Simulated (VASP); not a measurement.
# SiO2 (a cell with a defect) in VASP: relaxation of the atoms with PBEsol

Aim: the relaxation of the atoms of SiO2 (a cell with a defect) with PBEsol.

Everything below comes from runs of VASP 6.6.1. Logs are shortened: lines on timing, memory, paths and dates and some standing lists are left out, and cuts for length are marked.

## 1. The cell of the first run

The cell holds a defect, 72 atoms: a = 8.389 Å, b = 8.389 Å, c = 8.036 Å, α = 90.00°, β = 90.00°, γ = 90.00°.

## 2. Relaxation of the atoms, PBEsol

Contents of INCAR:

```
SYSTEM = SiO2
PREC = Accurate
ENCUT = 520
EDIFF = 1E-7
ISMEAR = -1
SIGMA = 0.05
LREAL = Auto
LASPH = .TRUE.
NELM = 120
ALGO = Normal
ISIF = 2
LWAVE = .FALSE.
LCHARG = .FALSE.
GGA = PS
IBRION = 2
NSW = 100
EDIFFG = -0.03
ISYM = -1
GGA_COMPAT = .FALSE.
NELMIN = 4
KPAR = 1
```

Contents of KPOINTS:

```
explicit points
1
Reciprocal
  0.25000000   0.25000000   0.25000000 1
```

Contents of POSCAR:

```
SiO2
1.0
    8.3886930000      0.0000000000      0.0000000000
    0.0000000000      8.3886930000      0.0000000000
    0.0000000000      0.0000000000      8.0356430000
Si O
24 48
Direct
    0.9942220000      0.0036200000      0.9992390000
    0.9963190000      0.0028350000      0.3326410000
    0.0017650000      0.9974160000      0.6693300000
    0.9960700000      0.4967910000      0.0013690000
    0.9949210000      0.5001370000      0.3337370000
    0.9984340000      0.5016100000      0.6694230000
    0.4994820000      0.0012760000      0.0016260000
    0.4988680000      0.9986190000      0.3348990000
    0.5011520000      0.9991280000      0.6663760000
    0.4980880000      0.4960280000      0.9982530000
    0.4989510000      0.4996480000      0.6654430000
    0.2553440000      0.2514880000      0.1662550000
    0.2464720000      0.2465800000      0.4985740000
    0.2529180000      0.2545960000      0.8292560000
    0.2458190000      0.7496750000      0.1705820000
    0.2500730000      0.7485400000      0.4999640000
    0.2533490000      0.7480320000      0.8335060000
    0.7466610000      0.2525600000      0.1695640000
    0.7487180000      0.2530640000      0.5025980000
    0.7454320000      0.2516500000      0.8323810000
    0.7492620000      0.7470260000      0.1604020000
    0.7537050000      0.7447800000      0.4985140000
    0.7475100000      0.7525920000      0.8342360000
    0.5995280000      0.4001900000      0.5013830000
    0.5011490000      0.5003430000      0.3298930000
    0.1547660000      0.1531000000      0.0006230000
    0.1531270000      0.1562210000      0.3329010000
    0.1511060000      0.1494230000      0.6666850000
    0.1494920000      0.6521460000      0.9988150000
    0.1517840000      0.6494090000      0.3369030000
    0.1570430000      0.6512920000      0.6679330000
    0.6512080000      0.1483410000      0.9919540000
    0.6571360000      0.1503410000      0.3312010000
    0.6550380000      0.1583820000      0.6642490000
    0.6512890000      0.6497930000      0.9995620000
    0.6530400000      0.6511270000      0.3344530000
    0.6542970000      0.6536930000      0.6636210000
    0.3447530000      0.3493190000      0.9991810000
    0.3464650000      0.3482810000      0.3364790000
    0.3477940000      0.3454470000      0.6656210000
    0.3489770000      0.8478150000      0.9976710000
    0.3461670000      0.8490390000      0.3352400000
    0.3469790000      0.8417880000      0.6654010000
    0.8451680000      0.3483300000      0.9983390000
    0.8465550000      0.3475990000      0.3353660000
    0.8489060000      0.3457640000      0.6651270000
    0.8488770000      0.8513630000      0.0007710000
    0.8501330000      0.8463770000      0.3348710000
    0.8484650000      0.8470070000      0.6649750000
    0.0971730000      0.4041110000      0.1670210000
    0.0973390000      0.4043860000      0.5010720000
    0.0968350000      0.4012390000      0.8306700000
    0.0957070000      0.9018860000      0.1661500000
    0.0984040000      0.9073100000      0.5041140000
    0.0984400000      0.9089430000      0.8332960000
    0.5998340000      0.4019700000      0.1688020000
    0.5949600000      0.4045290000      0.8359660000
    0.5966050000      0.9029300000      0.1625020000
    0.5961000000      0.8992270000      0.4980880000
    0.5955130000      0.9023250000      0.8349810000
    0.4013870000      0.0945060000      0.1650950000
    0.4004910000      0.0946060000      0.5002500000
    0.4015280000      0.0963640000      0.8326110000
    0.3970520000      0.5956550000      0.1666200000
    0.4015060000      0.5925280000      0.4996470000
    0.4038680000      0.5947500000      0.8279610000
    0.8981230000      0.0981260000      0.1655430000
    0.9011080000      0.0942990000      0.5056380000
    0.9019940000      0.0987370000      0.8280340000
    0.9060760000      0.5955280000      0.1678000000
    0.9020860000      0.5975050000      0.4974720000
    0.9055520000      0.5978470000      0.8336260000
```

Potentials or basis: VASP PAW PBE potentials, release 64 (Si, O).

On the command line:

```bash
> cat potpaw_PBE.64/Si/POTCAR potpaw_PBE.64/O/POTCAR > POTCAR
> mpirun -np 4 vasp_std > vasp.out
```

OUTCAR:

```text
SYSTEM = SiO2
   PREC = Accurate
   ENCUT = 520
   EDIFF = 1E-7
   ISMEAR = -1
   LREAL = Auto
   LASPH = .TRUE.
   NELM = 120
   ISIF = 2
   GGA = PS
   IBRION = 2
   NSW = 100
   EDIFFG = -0.03
   ISYM = -1
   NELMIN = 4

 ion  position               nearest neighbor table
   1  0.994  0.004  0.999-  67 1.75  47 1.77  69 1.77  55 1.78  53 1.80  26 1.84   3 2.65   2 2.68

   2  0.996  0.003  0.333-  67 1.77  68 1.78  53 1.79  48 1.80  54 1.81  27 1.84   1 2.68   3 2.71

   3  0.002  0.997  0.669-  55 1.72  54 1.73  69 1.75  68 1.76  28 1.79  49 1.80   1 2.65   2 2.71
[... 9 lines left out ...]
   8  0.499  0.999  0.335-  59 1.76  62 1.76  61 1.78  42 1.79  58 1.80  33 1.84   9 2.66   7 2.68

   9  0.501  0.999  0.666-  60 1.77  62 1.77  63 1.77  59 1.78  43 1.85  34 1.86   8 2.66   7 2.69

  10  0.498  0.496  0.998-  57 1.72  38 1.78  66 1.78  56 1.80  64 1.80  35 1.82  11 2.67
  11  0.499  0.500  0.665-  66 1.73  65 1.75  24 1.77  57 1.78  40 1.81  37 1.84  10 2.67
  12  0.255  0.251  0.166-  38 1.74  39 1.76  26 1.78  27 1.78  61 1.80  50 1.84  13 2.67  14 2.71

  13  0.246  0.247  0.499-  27 1.72  39 1.77  28 1.77  40 1.79  62 1.82  51 1.82  14 2.66  12 2.67

  14  0.253  0.255  0.829-  40 1.72  38 1.76  28 1.79  52 1.80  26 1.82  63 1.82  13 2.66  12 2.71
[... 17 lines left out ...]
  23  0.748  0.753  0.834-  35 1.78  37 1.78  49 1.79  47 1.79  60 1.79  72 1.86  21 2.62  22 2.70

  24  0.600  0.400  0.501-  19 1.76  11 1.77  25 1.81  65 2.32  34 2.46  45 2.50  46 2.51  40 2.53
                            36 2.54  37 2.54  39 2.54  33 2.55
  25  0.501  0.500  0.330-  56 1.74  64 1.77  65 1.78  36 1.80  24 1.81  39 1.82
  26  0.155  0.153  0.001-  12 1.78  14 1.82   1 1.84
  27  0.153  0.156  0.333-  13 1.72  12 1.78   2 1.84
  28  0.151  0.149  0.667-  13 1.77   3 1.79  14 1.79
  29  0.149  0.652  0.999-  17 1.78  15 1.80   4 1.83
  30  0.152  0.649  0.337-  16 1.76  15 1.77   5 1.82
  31  0.157  0.651  0.668-  17 1.76  16 1.76   6 1.83
  32  0.651  0.148  0.992-  20 1.74   7 1.77  18 1.86
  33  0.657  0.150  0.331-  18 1.73  19 1.80   8 1.84  24 2.55
  34  0.655  0.158  0.664-  19 1.71  20 1.74   9 1.86  24 2.46
  35  0.651  0.650  1.000-  21 1.74  23 1.78  10 1.82
  36  0.653  0.651  0.334-  22 1.75  25 1.80  21 1.80  24 2.54
  37  0.654  0.654  0.664-  22 1.74  23 1.78  11 1.84  24 2.54
  38  0.345  0.349  0.999-  12 1.74  14 1.76  10 1.78
  39  0.346  0.348  0.336-  12 1.76  13 1.77  25 1.82  24 2.54
  40  0.348  0.345  0.666-  14 1.72  13 1.79  11 1.81  24 2.53
  41  0.349  0.848  0.998-  17 1.76   7 1.80  15 1.83
  42  0.346  0.849  0.335-  16 1.76  15 1.78   8 1.79
[... 20 lines left out ...]
  63  0.402  0.096  0.833-   9 1.77   7 1.78  14 1.82
  64  0.397  0.596  0.167-  25 1.77  10 1.80  15 1.81
  65  0.402  0.593  0.500-  11 1.75  25 1.78  16 1.82  24 2.32
  66  0.404  0.595  0.828-  11 1.73  10 1.78  17 1.80
  67  0.898  0.098  0.166-   1 1.75   2 1.77  18 1.81
  68  0.901  0.094  0.506-   3 1.76   2 1.78  19 1.85
  69  0.902  0.099  0.828-   3 1.75   1 1.77  20 1.84
  70  0.906  0.596  0.168-   5 1.72   4 1.74  21 1.83
  71  0.902  0.598  0.497-   5 1.73  22 1.75   6 1.79
  72  0.906  0.598  0.834-   6 1.73   4 1.76  23 1.86

IMPORTANT INFORMATION: All symmetrisations will be switched off!
NOSYMM: (Re-)initialisation of all symmetry stuff for point group C_1.

----------------------------------------------------------------------------------------

                                     Primitive cell

  volume of cell :     565.4696

  direct lattice vectors                    reciprocal lattice vectors
     8.388693000  0.000000000  0.000000000     0.119208082  0.000000000  0.000000000
     0.000000000  8.388693000  0.000000000     0.000000000  0.119208082  0.000000000
     0.000000000  0.000000000  8.035643000     0.000000000  0.000000000  0.124445548

  length of vectors
     8.388693000  8.388693000  8.035643000     0.119208082  0.119208082  0.124445548

  position of ions in fractional coordinates (direct lattice)
     0.994222000  0.003620000  0.999239000
     0.996319000  0.002835000  0.332641000
     0.001765000  0.997416000  0.669330000
     0.996070000  0.496791000  0.001369000
     0.994921000  0.500137000  0.333737000
     0.998434000  0.501610000  0.669423000
[... 64 lines left out ...]
     0.902086000  0.597505000  0.497472000
     0.905552000  0.597847000  0.833626000

  ion indices of the primitive-cell ions
[... 106 lines left out ...]
   NSW    =    100    number of steps for IOM
   IBRION =      2    ionic relax: 0-MD 1-quasi-New 2-CG
   NFREE  =      1    steps in history (QN), initial steepest desc. (CG)
   ISIF   =      2    stress and relaxation
   ISYM   =     -1    0-nonsym 1-usesym 2-fastsym
   POTIM  = 0.5000    time-step for ionic-motion
   TEBEG  =    0.0;   TEEND  =   0.0 temperature during run
   PSTRESS=    0.0 pullay stress
   NELECT =     384.0000    total number of electrons
   NUPDOWN=      -1.0000    fix difference up-down
   EMIN   =  10.00;   EMAX   =-10.00  energy-range for DOS
   EFERMI =   0.00;   METHOD = LEGACY
   ISMEAR =    -1;   SIGMA  =   0.05  broadening in eV -4-tet -1-fermi 0-gaus
   EFERMI_NEDOS =   21; number of points for ismear=-14 and -15
   IALGO  =     38    algorithm
   IMIX   =      4    mixing-type and parameters
     AMIX     =   0.40;   BMIX     =  1.00
     AMIX_MAG =   1.60;   BMIX_MAG =  1.00
  volume/ion in A,a.u.               =       7.85        53.00
  Fermi-wavevector in a.u.,A,eV,Ry     =   1.438960  2.719241 28.172317  2.070607
  Thomas-Fermi vector in A             =   2.557869
   LORBIT       =      0    0 simple, 1 ext, 2 COOP (PROOUT), +10 PAW based schemes
   GGA     = PS    functional components
   LHFCALC =     F    Hartree Fock is set to
   AEXX    =    0.0000 exact exchange contribution
   IVDW    =     0    specifies the selected vdW correction
   LEPSILON=     F    determine dielectric tensor
   LRPA    =     F    only Hartree local field effects (RPA)
 conjugate gradient relaxation of ions
 non-spin polarized calculation
  energy-cutoff  :      520.00
  volume of cell :      565.47
 maximum number of plane-waves:     15222
 NGX is ok and might be reduce to    64

--------------------------------------- Ionic step        1  -------------------------------------------

 number of electron     383.9999959 magnetization

 Free energy of the ion-electron system (eV)
  ---------------------------------------------------
  ext. energy  EPLUGINS =         0.00000000
  ---------------------------------------------------
  free energy    TOTEN  =      -558.76343792 eV

  energy without entropy =     -558.68060203  energy(sigma->0) =     -558.72201997

------------------------ aborting loop because EDIFF is reached ----------------------------------------

  FORCE on cell =-STRESS in cart. coord.  units (eV):
  Direction    XX          YY          ZZ          XY          YZ          ZX
  --------------------------------------------------------------------------------------
  -------------------------------------------------------------------------------------
  Total       39.8730428     39.2611143     41.6219917    -19.8839344      6.7952139     -7.3866138
  in kB      112.9745774    111.2407654    117.9299746    -56.3382911     19.2532691    -20.9289162
  external PRESSURE =     114.0484391 kB  Pullay stress =       0.0000000 kB
[... 299 lines left out ...]
  FREE ENERGIE OF THE ION-ELECTRON SYSTEM (eV)
  ---------------------------------------------------
  free  energy   TOTEN  =      -562.5369976759 eV

  energy  without entropy=     -562.4247082947  energy(sigma->0) =     -562.48085299

 E-fermi :   9.8896     XC(G=0): -12.4604

 val. band max:        9.4814857832   @ k =   0.2500   0.2500   0.2500
 cond. band min:      10.2977296311   @ k =   0.2500   0.2500   0.2500
 fundamental gap:      0.8162438479
 Fermi energy:         9.8896167958

 k-point     1 :       0.2500    0.2500    0.2500
  band No.  band energies     occupation
      1     -14.5792      2.00000
      2     -13.9865      2.00000
      3     -13.8583      2.00000
      4     -13.7110      2.00000
      5     -13.3555      2.00000
      6     -13.2011      2.00000
[... 196 lines left out ...]
    203      15.5307      0.00000
    204      15.6082      0.00000
 [bands above 204 left out]

[... ionic steps 4 to 58 ...]

--------------------------------------- Ionic step       59  -------------------------------------------

 number of electron     383.9999956 magnetization

------------------------ aborting loop because EDIFF is reached ----------------------------------------
[... 207 lines left out ...]
--------------------------------------- Ionic step       61  -------------------------------------------

 number of electron     383.9999957 magnetization

 Free energy of the ion-electron system (eV)
  ---------------------------------------------------
  ext. energy  EPLUGINS =         0.00000000
  ---------------------------------------------------
  free energy    TOTEN  =      -575.64436726 eV

  energy without entropy =     -575.64436726  energy(sigma->0) =     -575.64436726

 E-fermi :  10.1534     XC(G=0): -12.4705

 val. band max:        8.8603132222   @ k =   0.2500   0.2500   0.2500
 cond. band min:      11.9084767400   @ k =   0.2500   0.2500   0.2500
 fundamental gap:      3.0481635178
 Fermi energy:        10.1534127603

 k-point     1 :       0.2500    0.2500    0.2500
  band No.  band energies     occupation
      1     -14.9341      2.00000
      2     -14.1676      2.00000
      3     -13.6691      2.00000
      4     -13.5788      2.00000
      5     -13.3761      2.00000
      6     -13.0852      2.00000
[... 196 lines left out ...]
    203      15.5671      0.00000
    204      15.7234      0.00000
 [bands above 204 left out]

------------------------ aborting loop because EDIFF is reached ----------------------------------------

  FORCE on cell =-STRESS in cart. coord.  units (eV):
  Direction    XX          YY          ZZ          XY          YZ          ZX
  --------------------------------------------------------------------------------------
  -------------------------------------------------------------------------------------
  Total       20.5820288     19.9761474     23.7692523     -9.4473354      2.3128430     -2.5961978
  in kB       58.3162419     56.5995634     67.3467847    -26.7676768      6.5531108     -7.3559560
  external PRESSURE =      60.7541967 kB  Pullay stress =       0.0000000 kB
[... 87 lines left out ...]
  FREE ENERGIE OF THE ION-ELECTRON SYSTEM (eV)
  ---------------------------------------------------
  free  energy   TOTEN  =      -575.6443672620 eV

  energy  without entropy=     -575.6443672620  energy(sigma->0) =     -575.64436726

 reached required accuracy - stopping structural energy minimisation
```

Run time: 1.5 h. Hardware: 4 MPI ranks of AMD EPYC 7R43 (Zen 3), shared host; peak memory 0.22 GiB.

Results:

```
Free energy                  : -575.6444 eV
Pressure after relaxing      : 6.1 GPa
Largest force after relaxing : 0.028 eV/Å
Band gap on the k mesh       : 3.05 eV
```

Forces on the atoms (eV/Å):
```
Si   0.002  0.012  0.008
Si   0.000  0.000 -0.006
Si   0.010 -0.002 -0.001
Si  -0.006 -0.009  0.006
Si  -0.007  0.005  0.000
Si   0.002  0.006 -0.002
Si   0.008  0.007  0.000
Si   0.001  0.000  0.003
Si  -0.007 -0.003  0.004
Si  -0.001 -0.004  0.000
Si   0.001 -0.006 -0.004
Si  -0.012 -0.015  0.002
Si  -0.003 -0.006  0.001
Si  -0.002 -0.008 -0.001
Si  -0.003  0.005  0.014
Si   0.001  0.002  0.001
Si   0.011 -0.004 -0.018
Si   0.006 -0.008 -0.001
Si   0.004 -0.006  0.004
Si  -0.004  0.009 -0.001
Si   0.005  0.009  0.016
Si  -0.003  0.002 -0.004
Si   0.005  0.000 -0.002
Si   0.010 -0.007 -0.002
O   -0.018 -0.015 -0.017
O   -0.004  0.007 -0.003
O    0.004  0.004  0.004
O    0.004  0.003 -0.006
O   -0.004  0.003  0.000
O    0.000 -0.005 -0.003
O    0.005  0.000  0.004
O   -0.007  0.005 -0.009
O    0.000 -0.006  0.008
O    0.000  0.012 -0.002
O   -0.002 -0.003  0.001
O   -0.007  0.005  0.001
O   -0.008  0.005  0.000
O    0.009 -0.001  0.002
O    0.009 -0.006  0.000
O   -0.001  0.009 -0.005
O    0.000 -0.002 -0.002
O    0.007 -0.002 -0.001
O    0.004 -0.008  0.004
O   -0.002  0.008 -0.011
O   -0.007  0.002  0.012
O   -0.011  0.001  0.000
O   -0.008  0.002 -0.008
O    0.001 -0.004  0.002
O   -0.002  0.002  0.003
O    0.000  0.000  0.004
O    0.003  0.006 -0.002
O    0.000  0.001 -0.003
O   -0.001  0.001 -0.009
O    0.005 -0.001  0.010
O    0.005 -0.009 -0.002
O   -0.004  0.005  0.013
O    0.007  0.002 -0.003
O    0.002  0.004 -0.001
O   -0.001  0.001  0.007
O    0.003  0.002 -0.002
O    0.002 -0.009 -0.001
O    0.000 -0.008  0.006
O    0.001  0.000 -0.001
O    0.005 -0.007 -0.005
O   -0.003  0.009 -0.005
O    0.003  0.003  0.001
O   -0.006  0.006 -0.004
O   -0.002  0.006  0.005
O   -0.006 -0.001 -0.004
O    0.003 -0.002 -0.006
O    0.002  0.001  0.010
O    0.005 -0.003 -0.001
```

Stress tensor (GPa, compression positive):
```
 5.83 -2.68 -0.74
-2.68  5.66  0.66
-0.74  0.66  6.73
```

Final structure:
```cif
data_structure
_symmetry_space_group_name_H-M 'P 1'
_symmetry_Int_Tables_number 1
_cell_length_a 8.3887
_cell_length_b 8.3887
_cell_length_c 8.0356
_cell_angle_alpha 90.000
_cell_angle_beta 90.000
_cell_angle_gamma 90.000
_cell_volume 565.47
loop_
_atom_site_label
_atom_site_type_symbol
_atom_site_fract_x
_atom_site_fract_y
_atom_site_fract_z
_atom_site_occupancy
Si1 Si 0.00112 0.99810 0.00095 1
Si2 Si 0.00280 0.99655 0.33154 1
Si3 Si 0.00040 0.99876 0.67076 1
Si4 Si 0.00464 0.49807 0.00041 1
Si5 Si 0.00722 0.50117 0.33462 1
Si6 Si 0.00425 0.49962 0.66804 1
Si7 Si 0.50121 0.99470 0.00050 1
Si8 Si 0.49791 0.99212 0.33459 1
Si9 Si 0.49964 0.99504 0.66790 1
Si10 Si 0.49762 0.50180 0.00154 1
Si11 Si 0.50216 0.49684 0.67284 1
Si12 Si 0.25546 0.24517 0.16828 1
Si13 Si 0.25376 0.24376 0.50034 1
Si14 Si 0.25433 0.24609 0.83493 1
Si15 Si 0.25368 0.74574 0.16570 1
Si16 Si 0.23903 0.75991 0.50598 1
Si17 Si 0.24878 0.75056 0.83637 1
Si18 Si 0.75505 0.24427 0.16389 1
Si19 Si 0.76299 0.23637 0.50087 1
Si20 Si 0.75053 0.24868 0.83370 1
Si21 Si 0.75453 0.74377 0.16795 1
Si22 Si 0.75570 0.74538 0.49991 1
Si23 Si 0.75297 0.74493 0.83459 1
Si24 Si 0.54722 0.45198 0.35836 1
O1 O 0.41049 0.59214 0.37014 1
O2 O 0.15429 0.15114 0.00115 1
O3 O 0.15240 0.14864 0.33417 1
O4 O 0.15456 0.15095 0.66812 1
O5 O 0.14695 0.65584 0.99756 1
O6 O 0.14678 0.65940 0.33603 1
O7 O 0.14291 0.66036 0.67340 1
O8 O 0.65646 0.14748 0.00007 1
O9 O 0.65386 0.15247 0.33609 1
O10 O 0.65322 0.15338 0.66341 1
O11 O 0.65792 0.64808 0.00031 1
O12 O 0.67608 0.63883 0.33587 1
O13 O 0.65837 0.64523 0.66540 1
O14 O 0.35097 0.34175 0.00066 1
O15 O 0.35962 0.32505 0.33646 1
O16 O 0.35406 0.34038 0.66606 1
O17 O 0.34317 0.85278 0.99755 1
O18 O 0.33902 0.85338 0.33608 1
O19 O 0.33915 0.85605 0.67300 1
O20 O 0.85163 0.34291 0.00000 1
O21 O 0.84693 0.34554 0.33609 1
O22 O 0.84582 0.34613 0.66347 1
O23 O 0.84804 0.84512 0.00094 1
O24 O 0.85062 0.84720 0.33398 1
O25 O 0.84807 0.84463 0.66793 1
O26 O 0.10348 0.40138 0.16961 1
O27 O 0.10362 0.40176 0.50083 1
O28 O 0.10125 0.40083 0.83272 1
O29 O 0.09733 0.90173 0.16593 1
O30 O 0.09411 0.90482 0.50293 1
O31 O 0.09501 0.90425 0.83544 1
O32 O 0.60271 0.39662 0.16398 1
O33 O 0.59929 0.39951 0.83574 1
O34 O 0.59756 0.89550 0.16965 1
O35 O 0.59724 0.89541 0.50047 1
O36 O 0.59835 0.89800 0.83265 1
O37 O 0.40700 0.09194 0.16615 1
O38 O 0.40524 0.09072 0.50258 1
O39 O 0.40869 0.09705 0.83446 1
O40 O 0.39528 0.60507 0.13456 1
O41 O 0.38428 0.61191 0.54688 1
O42 O 0.40386 0.59536 0.83230 1
O43 O 0.90394 0.09549 0.16792 1
O44 O 0.90620 0.09309 0.50098 1
O45 O 0.90243 0.09695 0.83317 1
O46 O 0.90803 0.59251 0.16592 1
O47 O 0.90903 0.59420 0.50261 1
O48 O 0.90213 0.59062 0.83436 1
```

Caveat: the PAW data sets were made with another functional, which shifts forces and pressure a little.
